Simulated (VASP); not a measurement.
# Bi (Pm-3m) in VASP: single point with LDA

Aim: the single point of Bi with LDA.

Program: VASP 6.6.1. These are calculated values, not measurements. Logs are shortened: lines on timing, memory, paths and dates and some standing lists are left out, and cuts for length are marked.

### 1 The cell of the first run

It takes space group Pm-3m (No. 221, cubic). Conventional cell: a = 4.284 Å, b = 4.284 Å, c = 4.284 Å, α = 90.00°, β = 90.00°, γ = 90.00°. Within 5.6 Å of Bi (site symmetry m-3m) lie 6 Bi at 4.28 Å.

This isn't the form of Bi at room conditions, which is rhombohedral.

### 2 Single point, LDA

File INCAR:

```
SYSTEM = Bi
PREC = Accurate ; ENCUT = 500
EDIFF = 1E-6 ; ISMEAR = 1
SIGMA = 0.1 ; LREAL = .FALSE.
LASPH = .TRUE. ; NELM = 120
ALGO = Normal ; ISIF = 2
LWAVE = .FALSE. ; LCHARG = .FALSE.
GGA = CA ; NBANDS = 14
GGA_COMPAT = .FALSE.
```

File KPOINTS:

```
regular mesh
0
G
  6 6 6
  0 0 0
```

File POSCAR:

```
Bi
1.0
    4.2842040000      0.0000000000      0.0000000000
    0.0000000000      4.2842040000      0.0000000000
    0.0000000000      0.0000000000      4.2842040000
Bi
1
Direct
    0.5000000000      0.5000000000      0.5000000000
```

Potentials or basis: VASP PAW LDA potentials, release 64 (Bi_d).

The run is started by

```bash
cat potpaw_LDA.64/Bi_d/POTCAR > POTCAR
mpirun -np 1 vasp_std > vasp.out
```

OUTCAR:

```text
SYSTEM = Bi
   PREC = Accurate
   ENCUT = 500
   EDIFF = 1E-6
   ISMEAR = 1
   LREAL = .FALSE.
   LASPH = .TRUE.
   NELM = 120
   ISIF = 2
   GGA = CA

 ion  position               nearest neighbor table
   1  0.500  0.500  0.500-

  LATTYP: Found a simple cubic cell.
 ALAT       =     4.2842040000

  Lattice vectors:

 A1 = (   4.2842040000,   0.0000000000,   0.0000000000)
 A2 = (   0.0000000000,   4.2842040000,   0.0000000000)
 A3 = (   0.0000000000,   0.0000000000,   4.2842040000)

Analysis of symmetry for initial positions (statically):
=====================================================================
 Subroutine PRICEL returns:
 Original cell was already a primitive cell.

 Routine SETGRP: Setting up the symmetry group for a
 simple cubic supercell.

 Subroutine GETGRP returns: Found 48 space group operations
 (whereof 48 operations were pure point group operations)
 out of a pool of 48 trial point group operations.

The static configuration has the point symmetry O_h .

Analysis of symmetry for dynamics (positions and initial velocities):
=====================================================================
 Subroutine PRICEL returns:
 Original cell was already a primitive cell.

 Routine SETGRP: Setting up the symmetry group for a
 simple cubic supercell.

 Subroutine GETGRP returns: Found 48 space group operations
 (whereof 48 operations were pure point group operations)
 out of a pool of 48 trial point group operations.

The dynamic configuration has the point symmetry O_h .

 Subroutine INISYM returns: Found 48 space group operations
 (whereof 48 operations are pure point group operations),
 and found     1 'primitive' translations

----------------------------------------------------------------------------------------

                                     Primitive cell

  volume of cell :      78.6340

  direct lattice vectors                    reciprocal lattice vectors
     4.284204000  0.000000000  0.000000000     0.233415589  0.000000000  0.000000000
     0.000000000  4.284204000  0.000000000     0.000000000  0.233415589  0.000000000
     0.000000000  0.000000000  4.284204000     0.000000000  0.000000000  0.233415589

  length of vectors
     4.284204000  4.284204000  4.284204000     0.233415589  0.233415589  0.233415589

  position of ions in fractional coordinates (direct lattice)
     0.500000000  0.500000000  0.500000000

  ion indices of the primitive-cell ions
   primitive index   ion index
                 1           1

----------------------------------------------------------------------------------------

 KPOINTS: regular mesh

Automatic generation of k-mesh.
 Grid dimensions read from file:
 generate k-points for:    6    6    6

 Generating k-lattice:

  Cartesian coordinates                     Fractional coordinates (reciprocal lattice)
     0.038902598  0.000000000  0.000000000     0.166666667  0.000000000  0.000000000
     0.000000000  0.038902598  0.000000000     0.000000000  0.166666667  0.000000000
     0.000000000  0.000000000  0.038902598     0.000000000  0.000000000  0.166666667

  Length of vectors
     0.038902598  0.038902598  0.038902598

  Shift w.r.t. Gamma in fractional coordinates (k-lattice)
     0.000000000  0.000000000  0.000000000

 Subroutine IBZKPT returns following result:
 ===========================================

 Found     20 irreducible k-points:

 Following reciprocal coordinates:
            Coordinates               Weight
  0.000000  0.000000  0.000000      1.000000
  0.166667  0.000000  0.000000      6.000000
  0.333333  0.000000  0.000000      6.000000
  0.500000  0.000000  0.000000      3.000000
  0.166667  0.166667  0.000000     12.000000
  0.333333  0.166667  0.000000     24.000000
[... 12 lines left out ...]
  0.500000  0.500000  0.333333      6.000000
  0.500000  0.500000  0.500000      1.000000
   k-points           NKPTS =     20   k-points in BZ     NKDIM =     20   number of bands    NBANDS=     14
   number of dos      NEDOS =    301   number of ions     NIONS =      1
   total plane-waves  NPLWV =  32768
   dimension x,y,z NGX =    32 NGY =   32 NGZ =   32
   dimension x,y,z NGXF=    64 NGYF=   64 NGZF=   64
   ions per type =               1
   NGX,Y,Z   is equivalent  to a cutoff of  12.42, 12.42, 12.42 a.u.
   NGXF,Y,Z  is equivalent  to a cutoff of  24.83, 24.83, 24.83 a.u.
 SYSTEM =  Bi
   PREC   = accura    normal or accurate (medium, high low for compatibility)
   ISTART =      0    job   : 0-new  1-cont  2-samecut
   ICHARG =      2    charge: 1-file 2-atom 10-const
   ISPIN  =      1    spin polarized calculation?
   LNONCOLLINEAR =      F non collinear calculations
   LSORBIT =      F    spin-orbit coupling
   LASPH  =      T    aspherical Exc in radial PAW
   ENCUT  =  500.0 eV  36.75 Ry    6.06 a.u.   7.81  7.81  7.81*2*pi/ulx,y,z
   NELM   =    120;   NELMIN=  2; NELMDL= -5     # of ELM steps
   EDIFF  = 0.1E-05   stopping-criterion for ELM
   LREAL  =      F    real-space projection
   EDIFFG = 0.1E-04   stopping-criterion for IOM
   NSW    =      0    number of steps for IOM
   IBRION =     -1    ionic relax: 0-MD 1-quasi-New 2-CG
   NFREE  =      0    steps in history (QN), initial steepest desc. (CG)
   ISIF   =      2    stress and relaxation
   ISYM   =      2    0-nonsym 1-usesym 2-fastsym
   POTIM  = 0.5000    time-step for ionic-motion
   TEBEG  =    0.0;   TEEND  =   0.0 temperature during run
   PSTRESS=    0.0 pullay stress
   NELECT =      15.0000    total number of electrons
   NUPDOWN=      -1.0000    fix difference up-down
   EMIN   =  10.00;   EMAX   =-10.00  energy-range for DOS
   EFERMI =   0.00;   METHOD = LEGACY
   ISMEAR =     1;   SIGMA  =   0.10  broadening in eV -4-tet -1-fermi 0-gaus
   EFERMI_NEDOS =   21; number of points for ismear=-14 and -15
   IALGO  =     38    algorithm
   IMIX   =      4    mixing-type and parameters
     AMIX     =   0.40;   BMIX     =  1.00
     AMIX_MAG =   1.60;   BMIX_MAG =  1.00
  volume/ion in A,a.u.               =      78.63       530.65
  Fermi-wavevector in a.u.,A,eV,Ry     =   0.942400  1.780877 12.083566  0.888117
  Thomas-Fermi vector in A             =   2.070005
   LORBIT       =      0    0 simple, 1 ext, 2 COOP (PROOUT), +10 PAW based schemes
   GGA     = CA    functional components
   LHFCALC =     F    Hartree Fock is set to
   AEXX    =    0.0000 exact exchange contribution
   IVDW    =     0    specifies the selected vdW correction
   LEPSILON=     F    determine dielectric tensor
   LRPA    =     F    only Hartree local field effects (RPA)
 non-spin polarized calculation
 Methfessel and Paxton  Order N= 1 SIGMA  =   0.10
  energy-cutoff  :      500.00
  volume of cell :       78.63
 maximum number of plane-waves:      2016
 NGX is ok and might be reduce to    32
   NGX = 15   NGY = 15   NGZ = 15

 number of electron      15.0000011 magnetization

 Free energy of the ion-electron system (eV)
  ---------------------------------------------------
  ext. energy  EPLUGINS =         0.00000000
  ---------------------------------------------------
  free energy    TOTEN  =        -2.49190687 eV

  energy without entropy =       -2.49318593  energy(sigma->0) =       -2.49233322

 E-fermi :  -0.1602     XC(G=0):  -6.6541

 val. band max:       -0.2250061339   @ k =   0.5000   0.5000   0.3333
 cond. band min:      -0.0806206707   @ k =   0.1667   0.1667   0.0000
 fundamental gap:      0.1443854632
 Fermi energy:        -0.1602184593

 k-point     1 :       0.0000    0.0000    0.0000
  band No.  band energies     occupation
      1     -22.8372      2.00000
      2     -22.8372      2.00000
      3     -22.8279      2.00000
      4     -22.8279      2.00000
      5     -22.8279      2.00000
      6     -10.5457      2.00000
      7       1.0028     -0.00000
      8       1.0028     -0.00000
      9       1.0028     -0.00000
     10       3.2093      0.00000
     11       6.1117      0.00000
     12       6.1117      0.00000
     13      11.8447      0.00000
     14      11.8447      0.00000

 k-point     2 :       0.1667    0.0000    0.0000
  band No.  band energies     occupation
      1     -22.8371      2.00000
      2     -22.8335      2.00000
      3     -22.8288      2.00000
      4     -22.8288      2.00000
      5     -22.8278      2.00000
      6     -10.4789      2.00000
      7      -0.0583     -0.05402
      8       1.0953     -0.00000
      9       1.0953     -0.00000
     10       3.9040      0.00000
     11       6.2894      0.00000
     12       7.1294      0.00000
     13      10.4208      0.00000
     14      10.6022      0.00000

 k-point     3 :       0.3333    0.0000    0.0000
  band No.  band energies     occupation
      1     -22.8369      2.00000
      2     -22.8305      2.00000
      3     -22.8305      2.00000
      4     -22.8277      2.00000
      5     -22.8262      2.00000
      6     -10.3363      2.00000
      7      -1.3257      2.00000
      8       1.2958     -0.00000
      9       1.2958     -0.00000
     10       4.7158      0.00000
     11       6.7713      0.00000
     12       7.8077      0.00000
     13       9.2435      0.00000
     14       9.2435      0.00000
[... 256 lines left out ...]
 k-point    19 :       0.5000    0.5000    0.3333
  band No.  band energies     occupation
      1     -22.8349      2.00000
      2     -22.8339      2.00000
      3     -22.8339      2.00000
      4     -22.8183      2.00000
      5     -22.8146      2.00000
      6      -9.8026      2.00000
      7      -0.8401      2.00000
      8      -0.8401      2.00000
      9      -0.2250      1.88069
     10       4.6267      0.00000
     11       5.7420      0.00000
     12       5.7420      0.00000
     13       7.6911      0.00000
     14      11.7167      0.00000

 k-point    20 :       0.5000    0.5000    0.5000
  band No.  band energies     occupation
      1     -22.8348      2.00000
      2     -22.8348      2.00000
      3     -22.8348      2.00000
      4     -22.8146      2.00000
      5     -22.8146      2.00000
      6      -9.7347      2.00000
      7      -0.6918      2.00000
      8      -0.6918      2.00000
      9      -0.6918      2.00000
     10       5.1671      0.00000
     11       5.1671      0.00000
     12       5.1671      0.00000
     13       6.7144      0.00000
     14      14.2620      0.00000

------------------------ aborting loop because EDIFF is reached ----------------------------------------

  FORCE on cell =-STRESS in cart. coord.  units (eV):
  Direction    XX          YY          ZZ          XY          YZ          ZX
  --------------------------------------------------------------------------------------
  -------------------------------------------------------------------------------------
  Total       -3.0284314     -3.0284314     -3.0284314     -0.0000000      0.0000000     -0.0000000
  in kB      -61.7046500    -61.7046500    -61.7046500     -0.0000000      0.0000000     -0.0000000
  external PRESSURE =     -61.7046500 kB  Pullay stress =       0.0000000 kB

 VOLUME and BASIS-vectors are now :
 -----------------------------------------------------------------------------
  energy-cutoff  :      500.00
  volume of cell :       78.63
      direct lattice vectors                 reciprocal lattice vectors
     4.284204000  0.000000000  0.000000000     0.233415589  0.000000000  0.000000000
     0.000000000  4.284204000  0.000000000     0.000000000  0.233415589  0.000000000
     0.000000000  0.000000000  4.284204000     0.000000000  0.000000000  0.233415589

 POSITION                                       TOTAL-FORCE (eV/Angst)
 -----------------------------------------------------------------------------------
      2.14210      2.14210      2.14210         0.000000      0.000000      0.000000
 -----------------------------------------------------------------------------------
    total drift:                                0.000000      0.000000     -0.000000

  FREE ENERGIE OF THE ION-ELECTRON SYSTEM (eV)
  ---------------------------------------------------
  free  energy   TOTEN  =        -2.4919068725 eV

  energy  without entropy=       -2.4931859258  energy(sigma->0) =       -2.49233322
```

Wall time 17 s (1 thread of Intel Xeon 8259CL, shared host); peak memory 0.16 GiB.

What came out:

| Item | Value |
| --- | --- |
| Free energy | -2.4919 eV |
| Pressure | -6.2 GPa |
| Band gap on the k mesh | zero (an odd number of electrons rules out a gap without spin polarisation) |

Levels at points of the mesh, in eV from the Fermi level:
| k point | band 4 | band 5 | band 6 | band 7 | band 8 | band 9 | band 10 | band 11 |
| --- | --- | --- | --- | --- | --- | --- | --- | --- |
| (0.00, 0.00, 0.00) | -22.67 | -22.67 | -10.39 | 1.16 | 1.16 | 1.16 | 3.37 | 6.27 |
| (0.50, 0.00, 0.00) | -22.67 | -22.66 | -10.10 | -1.65 | 1.57 | 1.57 | 5.41 | 7.25 |
| (0.50, 0.50, 0.00) | -22.67 | -22.65 | -9.83 | -1.05 | -1.05 | 1.93 | 4.02 | 7.39 |
| (0.50, 0.50, 0.50) | -22.65 | -22.65 | -9.57 | -0.53 | -0.53 | -0.53 | 5.33 | 5.33 |

Caveat: the cell stands under tension; spin-orbit coupling is left out, which moves the levels of the heavy elements.
